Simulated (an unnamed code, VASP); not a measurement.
# GdO: VASP beside the unnamed code

```
CELL_PARAMETERS angstrom
0.00000 2.70000 2.70000
5.40000 2.70000 2.70000
5.40000 5.40000 0.00000
ATOMIC_POSITIONS crystal
Gd 0.00000 0.00000 0.00000
Gd 0.00000 0.00000 0.50000
O 0.25000 0.25000 0.00000
O 0.25000 0.25000 0.50000
```

Alike in both runs: task single point; functional PBE; k mesh 6 × 6 × 6; occupations gaussian, width 0.05 eV; collinear spin; Hubbard terms Gd f U = 7.0 eV, J = 0.7 eV.

|  | VASP | unnamed code |
| --- | --- | --- |
| version | VASP 6.6.1 | unnamed code |
| potentials or method | VASP PAW PBE potentials, release 64 (Gd, O) | scalar-relativistic, plane waves, PAW |
| plane-wave cutoff (eV) | 520 | 420 |
| valence electrons in the cell | 48 | 48 |

VASP gave:

```
gap on the k mesh at the Fermi level (eV) : none
pressure (GPa)                            : -0.5
net moment per atom (μB)                  : 0.00
```

Problem. What did the unnamed code give for the same quantities?

Solution. gap on the k mesh at the Fermi level (eV): none; pressure (GPa): -0.2; net moment per atom (μB): 0.00.

The programs project onto different local orbitals, so the same U acts differently, and such runs can settle in different states. A gap of «none» marks a metal or a gap that the smearing closes. The unnamed code's warnings: filled band counts differ across k points, specified occupation not kept, symmetry narrowed by occupation matrices.

Spin-orbit coupling is off throughout.

How long it took:

- unnamed code: 48 s of wall time on 4 threads of an Arm Neoverse V2, started by `dft run input.yaml --threads 4 --pin off --max-ram 6144MiB --backend cpu --events-out ev --progress --plain --runs-dir out`.

Each time is that of a single run on a shared host, so it is rough. A run may also have computed things that aren't shown. The unnamed code was a development build. These times show the scale of the cost.
